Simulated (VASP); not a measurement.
# Tl (C2/c) in VASP: single point with PBE

Aim: the single point of Tl with PBE.

All numbers are computed with VASP 6.6.1; they aren't measurements. Logs are shortened: lines on timing, memory, paths and dates and some standing lists are left out, and cuts for length are marked.

### Step 1. The cell of the first run

The structure is monoclinic, space group C2/c (No. 15). Conventional cell: a = 3.370 Å, b = 11.721 Å, c = 3.545 Å, α = 90.00°, β = 115.79°, γ = 90.00°. Within 4.4 Å of Tl (site symmetry 2) lie 14 Tl at 3.37 to 4.25 Å.

### Step 2. Single point, PBE

Input file INCAR:

```
PREC = Accurate
ENCUT = 520
EDIFF = 1E-7
ISMEAR = -1
SIGMA = 0.1
LREAL = False
LASPH = True
NELM = 60
ALGO = Normal
ISIF = 2
LWAVE = False
LCHARG = True
GGA = PE
LELF = True
LVHAR = True
ISYM = 0
NBANDS = 20
```

Input file KPOINTS:

```
regular mesh
0
Gamma
  11 11 8
```

Input file POSCAR:

```
Tl
1.0
   -4.1666043558      4.1215323319      1.6848486526
    4.1215323319     -4.1666043558      1.6848486526
    2.2810848136      2.2810848136     -1.7673981468
Tl
2
Direct
    0.9986007139      0.0013992861      0.0000000000
    0.7513992861      0.2486007139      0.5000000000
```

Potentials or basis: VASP PAW PBE potentials, release 64 (Tl_d).

Run with:

```console
cat potpaw_PBE.64/Tl_d/POTCAR > POTCAR
mpirun -np 1 vasp_std > vasp.out
```

OUTCAR:

```text
PREC = Accurate
   ENCUT = 520
   EDIFF = 1E-7
   ISMEAR = -1
   LREAL = False
   LASPH = True
   NELM = 60
   ISIF = 2
   GGA = PE
   ISYM = 0

 ion  position               nearest neighbor table
   1  0.999  0.001  0.000-   2 3.43   2 3.43   2 3.45   2 3.45   2 4.12   2 4.12
   2  0.751  0.249  0.500-   1 3.43   1 3.43   1 3.45   1 3.45   1 4.12   1 4.12

IMPORTANT INFORMATION: All symmetrisations will be switched off!
NOSYMM: (Re-)initialisation of all symmetry stuff for point group C_1.

----------------------------------------------------------------------------------------

                                     Primitive cell

  volume of cell :      63.0471

  direct lattice vectors                    reciprocal lattice vectors
    -4.166604356  4.121532332  1.684848653     0.055843454  0.176497835  0.299870285
     4.121532332 -4.166604356  1.684848653     0.176497835  0.055843454  0.299870285
     2.281084814  2.281084814 -1.767398147     0.221489373  0.221489373  0.005925146

  length of vectors
     6.098059987  6.098059987  3.678368125     0.352409088  0.352409088  0.313289311

  position of ions in fractional coordinates (direct lattice)
     0.998600714  0.001399286  1.000000000
     0.751399286  0.248600714  0.500000000

  ion indices of the primitive-cell ions
   primitive index   ion index
                 1           1
                 2           2

----------------------------------------------------------------------------------------

 KPOINTS: regular mesh

Automatic generation of k-mesh.
 Grid dimensions read from file:
 generate k-points for:   11   11    8

 Generating k-lattice:

  Cartesian coordinates                     Fractional coordinates (reciprocal lattice)
     0.005076678  0.016045258  0.027260935     0.090909091  0.000000000 -0.000000000
     0.016045258  0.005076678  0.027260935     0.000000000  0.090909091 -0.000000000
     0.027686172  0.027686172  0.000740643    -0.000000000 -0.000000000  0.125000000

  Length of vectors
     0.032037190  0.032037190  0.039161164

  Shift w.r.t. Gamma in fractional coordinates (k-lattice)
     0.000000000  0.000000000  0.000000000

 Subroutine IBZKPT returns following result:
 ===========================================

[... 39 lines left out ...]
   ISTART =      0    job   : 0-new  1-cont  2-samecut
   ICHARG =      2    charge: 1-file 2-atom 10-const
   ISPIN  =      1    spin polarized calculation?
   LNONCOLLINEAR =      F non collinear calculations
   LSORBIT =      F    spin-orbit coupling
   LASPH  =      T    aspherical Exc in radial PAW
   ENCUT  =  520.0 eV  38.22 Ry    6.18 a.u.  11.34 11.34  6.84*2*pi/ulx,y,z
   NELM   =     60;   NELMIN=  2; NELMDL= -5     # of ELM steps
   EDIFF  = 0.1E-06   stopping-criterion for ELM
   LREAL  =      F    real-space projection
   EDIFFG = 0.1E-05   stopping-criterion for IOM
   NSW    =      0    number of steps for IOM
   IBRION =     -1    ionic relax: 0-MD 1-quasi-New 2-CG
   NFREE  =      0    steps in history (QN), initial steepest desc. (CG)
   ISIF   =      2    stress and relaxation
   ISYM   =      0    0-nonsym 1-usesym 2-fastsym
   POTIM  = 0.5000    time-step for ionic-motion
   TEBEG  =    0.0;   TEEND  =   0.0 temperature during run
   PSTRESS=    0.0 pullay stress
   NELECT =      26.0000    total number of electrons
   NUPDOWN=      -1.0000    fix difference up-down
   EMIN   =  10.00;   EMAX   =-10.00  energy-range for DOS
   EFERMI =   0.00;   METHOD = LEGACY
   ISMEAR =    -1;   SIGMA  =   0.10  broadening in eV -4-tet -1-fermi 0-gaus
   EFERMI_NEDOS =   21; number of points for ismear=-14 and -15
   IALGO  =     38    algorithm
   IMIX   =      4    mixing-type and parameters
     AMIX     =   0.40;   BMIX     =  1.00
     AMIX_MAG =   1.60;   BMIX_MAG =  1.00
  volume/ion in A,a.u.               =      31.52       212.73
  Fermi-wavevector in a.u.,A,eV,Ry     =   1.218553  2.302731 20.202892  1.484871
  Thomas-Fermi vector in A             =   2.353835
   LORBIT       =      0    0 simple, 1 ext, 2 COOP (PROOUT), +10 PAW based schemes
   GGA     = PE    functional components
   LHFCALC =     F    Hartree Fock is set to
   AEXX    =    0.0000 exact exchange contribution
   IVDW    =     0    specifies the selected vdW correction
   LEPSILON=     F    determine dielectric tensor
   LRPA    =     F    only Hartree local field effects (RPA)
 non-spin polarized calculation
  energy-cutoff  :      520.00
  volume of cell :       63.05
 maximum number of plane-waves:      1722
 NGX is ok and might be reduce to    48

 number of electron      26.0000003 magnetization

 Free energy of the ion-electron system (eV)
  ---------------------------------------------------
  ext. energy  EPLUGINS =         0.00000000
  ---------------------------------------------------
  free energy    TOTEN  =        -4.41531569 eV

  energy without entropy =       -4.37429829  energy(sigma->0) =       -4.39480699

 E-fermi :   5.6385     XC(G=0):  -9.7066

 val. band max:        5.6316925299   @ k =  -0.4545   0.0909  -0.3750
 cond. band min:       5.6427249155   @ k =  -0.0909   0.4545   0.2500
 fundamental gap:      0.0110323856
 Fermi energy:         5.6384506934

 k-point     1 :       0.0000    0.0000    0.0000
  band No.  band energies     occupation
      1      -6.0649      2.00000
      2      -6.0348      2.00000
      3      -6.0075      2.00000
      4      -5.8582      2.00000
      5      -5.8514      2.00000
      6      -5.7563      2.00000
[... 541 lines left out ...]
     19      14.5874      0.00000
     20      15.1854      0.00000

 [... further k-points ...]

------------------------ aborting loop because EDIFF is reached ----------------------------------------

  FORCE on cell =-STRESS in cart. coord.  units (eV):
  Direction    XX          YY          ZZ          XY          YZ          ZX
  --------------------------------------------------------------------------------------
  -------------------------------------------------------------------------------------
  Total       -0.0212407     -0.0212409     -0.0245283     -0.0007319     -0.0004830     -0.0004828
  in kB       -0.5397779     -0.5397814     -0.6233236     -0.0186001     -0.0122732     -0.0122702
  external PRESSURE =      -0.5676277 kB  Pullay stress =       0.0000000 kB

 VOLUME and BASIS-vectors are now :
 -----------------------------------------------------------------------------
  energy-cutoff  :      520.00
  volume of cell :       63.05
      direct lattice vectors                 reciprocal lattice vectors
    -4.166604356  4.121532332  1.684848653     0.055843454  0.176497835  0.299870285
     4.121532332 -4.166604356  1.684848653     0.176497835  0.055843454  0.299870285
     2.281084814  2.281084814 -1.767398147     0.221489373  0.221489373  0.005925146

 POSITION                                       TOTAL-FORCE (eV/Angst)
 -----------------------------------------------------------------------------------
     -4.15501      4.10993      1.68485        -0.000208      0.000208      0.000000
     -0.96563      3.20164      0.80115         0.000208     -0.000208     -0.000000
 -----------------------------------------------------------------------------------
    total drift:                                0.000000      0.000000     -0.000000

  FREE ENERGIE OF THE ION-ELECTRON SYSTEM (eV)
  ---------------------------------------------------
  free  energy   TOTEN  =        -4.4153156888 eV

  energy  without entropy=       -4.3742982933  energy(sigma->0) =       -4.39480699
```

Wall time 16 min (1 thread of Intel Xeon 8481C, shared host); peak memory 0.61 GiB.

Results:

```
Free energy            : -4.4153 eV
Pressure               : -0.1 GPa
Band gap on the k mesh : zero (bands 13 and 14 overlap by 5.10 eV)
```

Caveat: spin-orbit coupling is left out, which moves the levels of the heavy elements.
